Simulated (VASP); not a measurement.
Wanted: the native input for a VASP 6.6.1 run.

```yaml
Task: relaxation of cell and atoms
Functional: LDA
Potentials_or_basis: VASP PAW LDA potentials, release 64 (Ir)
Cutoff: 500 eV
k_mesh: 20 × 20 × 20
Occupations: methfessel-paxton, width 0.05 eV
Spin: no spin polarisation
Target_pressure: 20 GPa
Dipole_correction: no
Further_INCAR_settings: ALGO = Normal; EDIFF = 1e-07; IBRION = 2; EDIFFG = -0.01; NSW = 50; ISIF = 3
```

The structure of Ir lies in POSCAR:

```
Ir
1.0
    1.5200000000      1.5200000000      1.5200000000
   -1.5200000000      1.5200000000      1.5200000000
   -1.5200000000     -1.5200000000      1.5200000000
Ir
1
Direct
    0.0000000000      0.0000000000      0.0000000000
```

This isn't the form of Ir at room conditions, which is fcc.

These files were run (other wordings do the same):

INCAR

```
PREC = Accurate ; ENCUT = 500
EDIFF = 1E-7 ; ISMEAR = 1
SIGMA = 0.05 ; LREAL = False
LASPH = True ; NELM = 120
ALGO = Normal ; ISIF = 3
LWAVE = False ; LCHARG = False
GGA = CA ; IBRION = 2
NSW = 50 ; EDIFFG = -0.01
PSTRESS = 200.0 ; GGA_COMPAT = False
NELMIN = 4
```

KPOINTS

```
Automatic mesh
0
Gamma
  20 20 20
```

Potentials or basis: VASP PAW LDA potentials, release 64 (Ir).

Command:

```sh
$ cat potpaw_LDA.64/Ir/POTCAR > POTCAR
$ mpirun -np 1 vasp_std > vasp.out
```

It gave:

- Relaxed volume: 13.72 Å³/atom
- Relaxed cell: a = 2.612 Å, b = 2.612 Å, c = 2.612 Å, α = 70.53°, β = 109.47°, γ = 70.53°
- Space group after relaxing (to 0.1 Å): Im-3m (No. 229)
- Energy change on relaxing (the run minimises the enthalpy): +30.0 meV/atom
- Ionic steps: 4
- Pressure after relaxing: 19.9 GPa
- Band gap on the k mesh: zero (an odd number of electrons rules out a gap without spin polarisation)

Caveat: the cell is relaxed towards a set pressure, so the run minimises the enthalpy, not the energy; spin-orbit coupling is left out, which moves the levels of the heavy elements.

Wall time 48 s on 1 thread of Intel Xeon 8481C (shared host), peak memory 0.16 GiB.
